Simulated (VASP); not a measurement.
Here is a VASP 6.6.1 calculation.

Contents of INCAR:

```
SYSTEM = TiO2
ALGO = Normal
EDIFF = 1E-7
ENCUT = 520
GGA = PS
ISIF = 2
ISMEAR = -1
LASPH = .True.
LCHARG = .False.
LREAL = .False.
LWAVE = .False.
NBANDS = 60
NELM = 100
PREC = Accurate
SIGMA = 0.05
```

KPOINTS

```
k-points
0
Gamma
  6 5 6
  0 0 0
```

POSCAR

```
TiO2
1.0
    4.5378292430      0.0000000000      0.0000000000
    0.0000000000      5.4948869884      0.0000000000
    0.0000000000      0.0000000000      4.8789139383
Ti O
4 8
Direct
    0.0000000000      0.1751265838      0.7500000000
    0.5000000000      0.3248734162      0.2500000000
    0.0000000000      0.8248734162      0.2500000000
    0.5000000000      0.6751265838      0.7500000000
    0.2715644689      0.3817857645      0.9187931579
    0.7715644689      0.1182142355      0.0812068421
    0.2284355311      0.1182142355      0.4187931579
    0.7284355311      0.3817857645      0.5812068421
    0.2715644689      0.6182142355      0.4187931579
    0.7715644689      0.8817857645      0.5812068421
    0.2284355311      0.8817857645      0.9187931579
    0.7284355311      0.6182142355      0.0812068421
```

Potentials or basis: VASP PAW PBE potentials, release 64 (Ti_sv, O).

Run with:

```sh
$ cat potpaw_PBE.64/Ti_sv/POTCAR potpaw_PBE.64/O/POTCAR > POTCAR
$ mpirun -np 1 vasp_std > vasp.out
```

(1) Predict the pressure.

(2) What does it give for the band gap on the k mesh?

(3) What does it give for the largest force?

## Answers

(1) 0.7 GPa.

(2) 2.64 eV (least direct gap 2.70 eV).

(3) 0.031 eV/Å.

Caveat: the PAW data sets were made with another functional, which shifts forces and pressure a little.

Cost: the PBEsol single point behind this (12 atoms in its input) took 6.7 min (wall time) on one MPI rank of Intel Xeon Platinum 8559C (Emerald Rapids). The host was shared with other jobs, which can slow a run.
